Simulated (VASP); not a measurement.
Input of a VASP 6.6.1 run:

Contents of INCAR:

```
SYSTEM = Rb
PREC = Accurate
ENCUT = 400
EDIFF = 1E-6
ISMEAR = 0
SIGMA = 0.1
LREAL = .FALSE.
LASPH = .TRUE.
NELM = 120
ALGO = Normal
ISIF = 2
LWAVE = .FALSE.
LCHARG = .FALSE.
LDIPOL = .TRUE.
IDIPOL = 3
DIPOL = 0.5 0.5 0.500
GGA = PE
NBANDS = 16
GGA_COMPAT = .FALSE.
NELMDL = -8
```

Contents of KPOINTS:

```
Automatic mesh
0
G
  6 6 1
  0 0 0
```

The input POSCAR:

```
Rb
1.0
    4.9108700589      0.0000000000      0.0000000000
   -1.6369566863      4.6300126936      0.0000000000
    0.0000000000      0.0000000000     18.0097086125
Rb
2
Direct
    0.5000000000      0.5000000000      0.3886792480
    0.0000000000      0.0000000000      0.6113207520
```

Potentials or basis: VASP PAW PBE potentials, release 64 (Rb_sv).

Launch:

```console
$ cat potpaw_PBE.64/Rb_sv/POTCAR > POTCAR
$ mpirun -np 1 vasp_std > vasp.out
```

Question: Predict the band gap on the k mesh.

Answer: Zero (bands 9 and 10 overlap by 1.29 eV).

Question: What does it give for the largest force?

Answer: 0.005 eV/Å.

Forces in eV/Å, atoms in the order of the input:
```
Rb   0.000  0.000  0.005
Rb   0.000  0.000 -0.005
```

Cost: the PBE single point behind this (2 atoms in its input) took 50 s (wall time) on one MPI rank of Intel Xeon 8481C. The host was shared with other jobs.
